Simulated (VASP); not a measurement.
# InSb (Pmmn) in VASP: single point with PBE

Aim: the single point of InSb with PBE.

All numbers are computed with VASP 6.6.1; they aren't measurements. Logs are shortened: lines on timing, memory, paths and dates and some standing lists are left out, and cuts for length are marked.

## 1. The cell of the first run

The typed cell holds 4 atoms: a = 5.645 Å, b = 6.158 Å, c = 3.252 Å, α = 90.00°, β = 90.00°, γ = 90.00°.

## 2. Single point, PBE

INCAR reads:

```
SYSTEM = InSb
ALGO     = Normal         ! electronic algorithm
EDIFF    = 1E-6           ! SCF threshold, eV
ENCUT    = 500            ! plane-wave cutoff, eV
GGA      = PE             ! functional
GGA_COMPAT= .False.      
ISIF     = 2              ! what is computed and relaxed
ISMEAR   = 0              ! smearing method
LASPH    = .True.         ! aspherical terms in the spheres
LCHARG   = .False.        ! write CHGCAR
LREAL    = .False.        ! projectors in reciprocal space
LWAVE    = .False.        ! write WAVECAR
NBANDS   = 26             ! bands
NELM     = 120            ! most SCF steps
PREC     = Accurate       ! precision mode
SIGMA    = 0.05           ! smearing width, eV
```

KPOINTS reads:

```
k-points
0
Gamma
  6 6 12
  0 0 0
```

POSCAR reads:

```
InSb
1.0
    5.6450101401      0.0000000000      0.0000000000
    0.0000000000      6.1582885732      0.0000000000
    0.0000000000      0.0000000000      3.2515096015
In Sb
2 2
Direct
    0.0000000000      0.0000000000      0.2493124666
    0.5000000000      0.5000000000     -0.2493124666
    0.5000000000      0.0000000000      0.7499209480
    0.0000000000      0.5000000000      0.2500790520
```

Potentials or basis: VASP PAW PBE potentials, release 64 (In_d, Sb).

Command:

```sh
> cat potpaw_PBE.64/In_d/POTCAR potpaw_PBE.64/Sb/POTCAR > POTCAR
> mpirun -np 1 vasp_std > vasp.out
```

OUTCAR:

```text
SYSTEM = InSb
   EDIFF = 1E-6
   ENCUT = 500
   GGA = PE
   ISIF = 2
   ISMEAR = 0
   LASPH = .True.
   LREAL = .False.
   NELM = 120
   PREC = Accurate

 ion  position               nearest neighbor table
   1  0.000  0.000  0.249-   4 3.08   4 3.08   3 3.26   3 3.26   3 3.26   3 3.26
   2  0.500  0.500  0.751-   3 3.08   3 3.08   4 3.26   4 3.26   4 3.26   4 3.26
   3  0.500  0.000  0.750-   2 3.08   2 3.08   1 3.26   1 3.26   1 3.26   1 3.26
   4  0.000  0.500  0.250-   1 3.08   1 3.08   2 3.26   2 3.26   2 3.26   2 3.26

  LATTYP: Found a simple orthorhombic cell.
 ALAT       =     3.2515096015
 B/A-ratio  =     1.7361197819
 C/A-ratio  =     1.8939782833

  Lattice vectors:

 A1 = (   0.0000000000,   0.0000000000,   3.2515096015)
 A2 = (   5.6450101401,   0.0000000000,   0.0000000000)
 A3 = (   0.0000000000,   6.1582885732,   0.0000000000)

Analysis of symmetry for initial positions (statically):
=====================================================================
 Subroutine PRICEL returns:
 Original cell was already a primitive cell.

 Routine SETGRP: Setting up the symmetry group for a
 simple orthorhombic supercell.

 Subroutine GETGRP returns: Found  8 space group operations
 (whereof  4 operations were pure point group operations)
 out of a pool of  8 trial point group operations.

The static configuration has the point symmetry C_2v.
 The point group associated with its full space group is D_2h.

Analysis of symmetry for dynamics (positions and initial velocities):
=====================================================================
 Subroutine PRICEL returns:
 Original cell was already a primitive cell.

 Routine SETGRP: Setting up the symmetry group for a
 simple orthorhombic supercell.

 Subroutine GETGRP returns: Found  8 space group operations
 (whereof  4 operations were pure point group operations)
 out of a pool of  8 trial point group operations.

The dynamic configuration has the point symmetry C_2v.
 The point group associated with its full space group is D_2h.

 Subroutine INISYM returns: Found  8 space group operations
 (whereof  4 operations are pure point group operations),
 and found     1 'primitive' translations

----------------------------------------------------------------------------------------

                                     Primitive cell

  volume of cell :     113.0342

  direct lattice vectors                    reciprocal lattice vectors
     5.645010140  0.000000000  0.000000000     0.177147600  0.000000000  0.000000000
     0.000000000  6.158288573  0.000000000     0.000000000  0.162382777  0.000000000
     0.000000000  0.000000000  3.251509602     0.000000000  0.000000000  0.307549453

  length of vectors
     5.645010140  6.158288573  3.251509602     0.177147600  0.162382777  0.307549453

  position of ions in fractional coordinates (direct lattice)
     0.000000000  0.000000000  0.249312467
     0.500000000  0.500000000  0.750687533
     0.500000000  0.000000000  0.749920948
     0.000000000  0.500000000  0.250079052

  ion indices of the primitive-cell ions
   primitive index   ion index
                 1           1
                 2           2
                 3           3
                 4           4

----------------------------------------------------------------------------------------

 KPOINTS: k-points

Automatic generation of k-mesh.
 Grid dimensions read from file:
 generate k-points for:    6    6   12

 Generating k-lattice:

  Cartesian coordinates                     Fractional coordinates (reciprocal lattice)
     0.029524600  0.000000000  0.000000000     0.166666667  0.000000000  0.000000000
     0.000000000  0.027063796  0.000000000     0.000000000  0.166666667  0.000000000
     0.000000000  0.000000000  0.025629121     0.000000000  0.000000000  0.083333333

  Length of vectors
     0.029524600  0.027063796  0.025629121

  Shift w.r.t. Gamma in fractional coordinates (k-lattice)
     0.000000000  0.000000000  0.000000000

 Subroutine IBZKPT returns following result:
 ===========================================

 Found    112 irreducible k-points:

 Following reciprocal coordinates:
            Coordinates               Weight
  0.000000  0.000000  0.000000      1.000000
  0.166667  0.000000  0.000000      2.000000
  0.333333  0.000000  0.000000      2.000000
  0.500000  0.000000  0.000000      1.000000
  0.000000  0.166667  0.000000      2.000000
  0.166667  0.166667  0.000000      4.000000
[... 16 lines left out ...]
  0.333333  0.166667  0.083333      8.000000
  0.500000  0.166667  0.083333      4.000000
 [... further k-points ...]
   k-points           NKPTS =    112   k-points in BZ     NKDIM =    112   number of bands    NBANDS=     26
   number of dos      NEDOS =    301   number of ions     NIONS =      4
   total plane-waves  NPLWV =  48384
   dimension x,y,z NGX =    42 NGY =   48 NGZ =   24
   dimension x,y,z NGXF=    84 NGYF=   96 NGZF=   48
   ions per type =               2   2
   NGX,Y,Z   is equivalent  to a cutoff of  12.37, 12.96, 12.27 a.u.
   NGXF,Y,Z  is equivalent  to a cutoff of  24.74, 25.92, 24.54 a.u.
 SYSTEM =  InSb
   PREC   = accura    normal or accurate (medium, high low for compatibility)
   ISTART =      0    job   : 0-new  1-cont  2-samecut
   ICHARG =      2    charge: 1-file 2-atom 10-const
   ISPIN  =      1    spin polarized calculation?
   LNONCOLLINEAR =      F non collinear calculations
   LSORBIT =      F    spin-orbit coupling
   LASPH  =      T    aspherical Exc in radial PAW
   ENCUT  =  500.0 eV  36.75 Ry    6.06 a.u.  10.29 11.23  5.93*2*pi/ulx,y,z
   NELM   =    120;   NELMIN=  2; NELMDL= -5     # of ELM steps
   EDIFF  = 0.1E-05   stopping-criterion for ELM
   LREAL  =      F    real-space projection
   EDIFFG = 0.1E-04   stopping-criterion for IOM
   NSW    =      0    number of steps for IOM
   IBRION =     -1    ionic relax: 0-MD 1-quasi-New 2-CG
   NFREE  =      0    steps in history (QN), initial steepest desc. (CG)
   ISIF   =      2    stress and relaxation
   ISYM   =      2    0-nonsym 1-usesym 2-fastsym
   POTIM  = 0.5000    time-step for ionic-motion
   TEBEG  =    0.0;   TEEND  =   0.0 temperature during run
   PSTRESS=    0.0 pullay stress
   NELECT =      36.0000    total number of electrons
   NUPDOWN=      -1.0000    fix difference up-down
   EMIN   =  10.00;   EMAX   =-10.00  energy-range for DOS
   EFERMI =   0.00;   METHOD = LEGACY
   ISMEAR =     0;   SIGMA  =   0.05  broadening in eV -4-tet -1-fermi 0-gaus
   EFERMI_NEDOS =   21; number of points for ismear=-14 and -15
   IALGO  =     38    algorithm
   IMIX   =      4    mixing-type and parameters
     AMIX     =   0.40;   BMIX     =  1.00
     AMIX_MAG =   1.60;   BMIX_MAG =  1.00
  volume/ion in A,a.u.               =      28.26       190.70
  Fermi-wavevector in a.u.,A,eV,Ry     =   1.117993  2.112700 17.006034  1.249908
  Thomas-Fermi vector in A             =   2.254620
   LORBIT       =      0    0 simple, 1 ext, 2 COOP (PROOUT), +10 PAW based schemes
   GGA     = PE    functional components
   LHFCALC =     F    Hartree Fock is set to
   AEXX    =    0.0000 exact exchange contribution
   IVDW    =     0    specifies the selected vdW correction
   LEPSILON=     F    determine dielectric tensor
   LRPA    =     F    only Hartree local field effects (RPA)
 non-spin polarized calculation
 Gauss-broadening in eV      SIGMA  =   0.05
  energy-cutoff  :      500.00
  volume of cell :      113.03
 maximum number of plane-waves:      2904
 NGX is ok and might be reduce to    42

 number of electron      35.9999993 magnetization

 Free energy of the ion-electron system (eV)
  ---------------------------------------------------
  ext. energy  EPLUGINS =         0.00000000
  ---------------------------------------------------
  free energy    TOTEN  =       -13.42077624 eV

  energy without entropy =      -13.41945667  energy(sigma->0) =      -13.42011645

 E-fermi :   7.0775     XC(G=0):  -9.8822

 val. band max:        7.0315158046   @ k =   0.1667   0.5000   0.0833
 cond. band min:       7.0854600549   @ k =   0.0000   0.3333   0.4167
 fundamental gap:      0.0539442502
 Fermi energy:         7.0775017788

 k-point     1 :       0.0000    0.0000    0.0000
  band No.  band energies     occupation
      1      -7.6300      2.00000
      2      -7.6282      2.00000
      3      -7.5265      2.00000
      4      -7.4105      2.00000
      5      -7.4078      2.00000
      6      -7.3554      2.00000
[... 18 lines left out ...]
     25      15.5384      0.00000
     26      15.7228      0.00000

 k-point     2 :       0.1667    0.0000    0.0000
  band No.  band energies     occupation
      1      -7.6294      2.00000
      2      -7.6280      2.00000
      3      -7.5147      2.00000
      4      -7.4114      2.00000
      5      -7.4074      2.00000
      6      -7.3597      2.00000
[... 18 lines left out ...]
     25      15.0434      0.00000
     26      15.3612      0.00000

 k-point     3 :       0.3333    0.0000    0.0000
  band No.  band energies     occupation
      1      -7.6284      2.00000
      2      -7.6277      2.00000
      3      -7.4851      2.00000
      4      -7.4248      2.00000
      5      -7.3985      2.00000
      6      -7.3711      2.00000
[... 18 lines left out ...]
     25      14.0936      0.00000
     26      14.3401      0.00000

 k-point     4 :       0.5000    0.0000    0.0000
  band No.  band energies     occupation
      1      -7.6278      2.00000
      2      -7.6278      2.00000
      3      -7.4509      2.00000
      4      -7.4509      2.00000
      5      -7.3855      2.00000
      6      -7.3855      2.00000
[... 18 lines left out ...]
     25      14.7594      0.00000
     26      14.7608      0.00000
[... 496 lines left out ...]
      1      -7.6043      2.00000
      2      -7.6027      2.00000
      3      -7.5011      2.00000
      4      -7.4148      2.00000
      5      -7.4028      2.00000
      6      -7.3637      2.00000
[... 18 lines left out ...]
     25      14.2717      0.00000
     26      14.8551      0.00000

 k-point    23 :       0.3333    0.1667    0.0833
  band No.  band energies     occupation
      1      -7.6034      2.00000
      2      -7.6026      2.00000
      3      -7.4752      2.00000
      4      -7.4249      2.00000
      5      -7.3956      2.00000
      6      -7.3730      2.00000
[... 18 lines left out ...]
     25      13.4223      0.00000
     26      13.6585      0.00000

 k-point    24 :       0.5000    0.1667    0.0833
  band No.  band energies     occupation
      1      -7.6027      2.00000
      2      -7.6027      2.00000
      3      -7.4461      2.00000
      4      -7.4461      2.00000
      5      -7.3848      2.00000
      6      -7.3848      2.00000
[... 18 lines left out ...]
     25      13.7808      0.00000
     26      13.7808      0.00000

 [... further k-points ...]

------------------------ aborting loop because EDIFF is reached ----------------------------------------

  FORCE on cell =-STRESS in cart. coord.  units (eV):
  Direction    XX          YY          ZZ          XY          YZ          ZX
  --------------------------------------------------------------------------------------
  -------------------------------------------------------------------------------------
  Total       -0.0336951      0.0045205     -0.0350725      0.0000000      0.0000000      0.0000000
  in kB       -0.4776030      0.0640745     -0.4971269      0.0000000      0.0000000      0.0000000
  external PRESSURE =      -0.3035518 kB  Pullay stress =       0.0000000 kB

 VOLUME and BASIS-vectors are now :
 -----------------------------------------------------------------------------
  energy-cutoff  :      500.00
  volume of cell :      113.03
      direct lattice vectors                 reciprocal lattice vectors
     5.645010140  0.000000000  0.000000000     0.177147600  0.000000000  0.000000000
     0.000000000  6.158288573  0.000000000     0.000000000  0.162382777  0.000000000
     0.000000000  0.000000000  3.251509602     0.000000000  0.000000000  0.307549453

 POSITION                                       TOTAL-FORCE (eV/Angst)
 -----------------------------------------------------------------------------------
      0.00000      0.00000      0.81064         0.000000      0.000000      0.000098
      2.82251      3.07914      2.44087         0.000000      0.000000     -0.000098
      2.82251      0.00000      2.43838         0.000000      0.000000     -0.000022
      0.00000      3.07914      0.81313         0.000000      0.000000      0.000022
 -----------------------------------------------------------------------------------
    total drift:                                0.000000     -0.000000      0.000000

  FREE ENERGIE OF THE ION-ELECTRON SYSTEM (eV)
  ---------------------------------------------------
  free  energy   TOTEN  =       -13.4207762403 eV

  energy  without entropy=      -13.4194566678  energy(sigma->0) =      -13.42011645
```

It took 6.4 min on 1 thread of Oxide Virtual Turin-like, shared host; peak memory 0.37 GiB.

What came out:

- Free energy: -13.4208 eV
- Pressure: 0.0 GPa
- Band gap on the k mesh: zero (bands 18 and 19 overlap by 3.01 eV)

Levels at points of the mesh, in eV from the Fermi level:
```csv
k point,band 14,band 15,band 16,band 17,band 18,band 19,band 20,band 21,band 22,band 23
"(0.00, 0.00, 0.00)",-4.60,-4.37,-3.16,-2.16,-1.65,2.92,3.39,4.31,5.53,6.92
"(0.50, 0.00, 0.00)",-6.06,-3.48,-3.48,0.92,0.92,3.70,3.70,3.82,3.82,5.99
"(0.00, 0.50, 0.00)",-5.38,-3.48,-3.48,-0.31,-0.31,3.19,3.19,3.62,3.62,6.20
"(0.50, 0.50, 0.00)",-7.27,-0.38,-0.38,1.34,1.34,2.09,2.09,2.42,2.42,4.02
"(0.00, 0.00, 0.50)",-4.38,-1.67,-1.67,-1.26,-1.25,-0.67,-0.67,0.85,0.85,2.31
"(0.50, 0.00, 0.50)",-4.53,-2.43,-2.43,-2.05,-2.05,-1.56,-1.56,3.37,3.37,3.49
"(0.00, 0.50, 0.50)",-5.20,-1.65,-1.65,-0.52,-0.52,-0.30,-0.30,1.34,1.34,2.76
"(0.50, 0.50, 0.50)",-4.07,-4.06,-4.06,-2.94,-2.94,2.47,2.47,3.65,3.65,3.97
```

Caveat: spin-orbit coupling is left out, which moves the levels of the heavy elements.

The gap in the log of VASP goes by the Fermi energy; the results here count the filled bands.